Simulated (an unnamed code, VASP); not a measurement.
**Al2Ni3: VASP beside the unnamed code**

```
Al Ni
1.0
     2.70643    0.00000    0.00000
    -1.35321    2.34383    0.00000
     0.00000    0.00000   19.24419
Al Ni
4 6
Cartesian
  0.0000 1.5626 12.5043
  0.0000 1.5626 16.3620
  1.3532 0.7813 2.8822
  1.3532 0.7813 6.7399
  0.0000 1.5626 0.9897
  0.0000 1.5626 4.8110
  0.0000 1.5626 8.6324
  1.3532 0.7813 10.6118
  1.3532 0.7813 14.4331
  1.3532 0.7813 18.2545
```

Alike in both runs: functional PBE; k mesh 18 × 18 × 2; occupations gaussian, width 0.1 eV; no spin polarisation.

The unnamed code relaxed the structure, and its values are those at the end. VASP's run is a single point on that final structure, the one shown.

|  | VASP | unnamed code |
| --- | --- | --- |
| version | VASP 6.6.1 | unnamed code |
| potentials or method | VASP PAW PBE potentials, release 64 (Al, Ni), cutoff 600 eV | scalar-relativistic, plane waves, PAW |
| valence electrons in the cell | 72 | 120 |

VASP gave:

```
gap on the k mesh at the Fermi level (eV) : none
pressure (GPa)                            : 0.1
rms of the force components (eV/Å)        : 0.006
```

Task: What did the unnamed code give for the same quantities?

Result: gap on the k mesh at the Fermi level (eV): none; pressure (GPa): 0.0; rms of the force components (eV/Å): 0.000.

A gap of «none» marks a metal or a gap that the smearing closes. The functional is the same, so the differences come from potentials, cutoffs and numerics. VASP's potentials hold 72 valence electrons a cell and the unnamed code's 120, so a difference there can come from the potentials and not from the codes.

Run times:

|  | VASP | unnamed code |
| --- | --- | --- |
| wall time | not given | 131 s |
| run on | 1 core | 1 thread |
| processor | virtual AMD Turin | Intel Xeon 6975P-C (Granite Rapids) |
| launch command | `mpirun -np 1 vasp_std > vasp.out` | `dft run input.yaml --threads 1 --pin off --max-ram 2560MiB --backend cpu --events-out ev --progress --plain --runs-dir out` |

Each time is that of a single run on a shared host, so it is rough. The unnamed code's time covers its whole relaxation, of 6 steps. The unnamed code was a development build. These times show the scale of the cost.
